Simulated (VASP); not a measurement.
Set up this calculation in VASP 6.6.1, as the native input.

| Item | Value |
| --- | --- |
| Task | relaxation of cell and atoms |
| Functional | PBEsol |
| Potentials or basis | VASP PAW PBE potentials, release 64 (Hg, Te) |
| Cutoff | 500 eV |
| k mesh | 3 × 3 × 2 |
| Occupations | fermi-dirac, width 0.1 eV |
| Spin | no spin polarisation |
| Target pressure | 10 GPa |
| Dipole correction | no |
| Further INCAR settings | ALGO = Normal; EDIFF = 1e-07; IBRION = 2; EDIFFG = -0.01; NSW = 80; ISIF = 3 |

The structure of HgTe lies in POSCAR:

```
HgTe
1.0
    2.9925180000     -3.4669290000      0.0000000000
    2.9925180000      3.4669290000      0.0000000000
    0.0000000000      0.0000000000      5.7981570000
Hg Te
2 2
Direct
    0.3430500000      0.6569500000      0.7500000000
    0.6569500000      0.3430500000      0.2500000000
    0.7848090000      0.2151910000      0.7500000000
    0.2151910000      0.7848090000      0.2500000000
```

One way to write it, as run:

INCAR

```
ALGO = Normal
EDIFF = 1E-7
EDIFFG = -0.01
ENCUT = 500
GGA = PS
GGA_COMPAT = F
IBRION = 2
ISIF = 3
ISMEAR = -1
LASPH = T
LCHARG = F
LREAL = F
LWAVE = F
NELM = 120
NELMIN = 4
NSW = 80
PREC = Accurate
PSTRESS = 100.0
SIGMA = 0.1
```

KPOINTS

```
k-points
0
Gamma
  3 3 2
```

Potentials or basis: VASP PAW PBE potentials, release 64 (Hg, Te).

The run is started by

```console
$ cat potpaw_PBE.64/Hg/POTCAR potpaw_PBE.64/Te/POTCAR > POTCAR
$ mpirun -np 1 vasp_std > vasp.out
```

It gave:

```yaml
Relaxed_volume: 23.38 Å³/atom
Relaxed_cell: a = 4.262 Å, b = 4.262 Å, c = 5.161 Å, α = 90.00°, β = 90.00°, γ = 93.82°
Space_group_after_relaxing_to_0.1_Å: Cmcm (No. 63)
Energy_change_on_relaxing_the_run_minimises_the_enthalpy: +27.4 meV/atom
Ionic_steps: 47
Pressure_after_relaxing: 10.0 GPa
Largest_force_after_relaxing: 0.004 eV/Å
Band_gap_on_the_k_mesh: zero (bands 18 and 19 overlap by 1.27 eV)
```

Caveat: the k points lie up to 0.61 Å⁻¹ apart in the final cell, too coarse for converged energies and pressures of a metal; the cell is relaxed towards a set pressure, so the run minimises the enthalpy, not the energy; the volume moved by over 15 % at a fixed basis, so the end points are rough; the PAW data sets were made with another functional, which shifts forces and pressure a little; spin-orbit coupling is left out, which moves the levels of the heavy elements.

It took 8.8 min on 1 thread of Intel Xeon 8481C (shared host), peak memory 0.25 GiB.
